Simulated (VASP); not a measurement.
FePt, 2 atoms in the cell. It takes space group P4/mmm (No. 123, tetragonal). Conventional cell: a = 2.693 Å, b = 2.693 Å, c = 3.714 Å, α = 90.00°, β = 90.00°, γ = 90.00°. Fe (site symmetry 4/mmm) has 8 Pt at 2.66 Å and 4 Fe at 2.69 Å within 3.5 Å. Within 3.5 Å of Pt (site symmetry 4/mmm) lie 8 Fe at 2.66 Å and 4 Pt at 2.69 Å. 

* Program: VASP 6.6.1
* Task: single point
* Functional: PBE
* Potentials or basis: VASP PAW PBE potentials, release 64 (Fe, Pt)
* Cutoff: 520 eV
* k mesh: 16 × 16 × 12
* Occupations: gaussian, width 0.05 eV
* Spin: collinear spin, ferromagnetic start
* Starting moments: [3.25, 0.0] μB
* Dipole correction: no
* Further INCAR settings: ALGO = Fast; EDIFF = 1e-07; NBANDS = 20

Potentials or basis: VASP PAW PBE potentials, release 64 (Fe, Pt).

Launch:

```bash
$ cat potpaw_PBE.64/Fe/POTCAR potpaw_PBE.64/Pt/POTCAR > POTCAR
$ mpirun -np 1 vasp_std > vasp.out
```

Hardware: 1 thread of Intel(R) Xeon(R) 6975P-C (Granite Rapids), on a shared host.

**Question.** Estimate the wall time of this run.

**Answer.** It took 2.5 min on 1 thread of Intel(R) Xeon(R) 6975P-C (Granite Rapids), on a shared host, peak memory 0.36 GiB. Counts: scf iterations 17, k points 315.
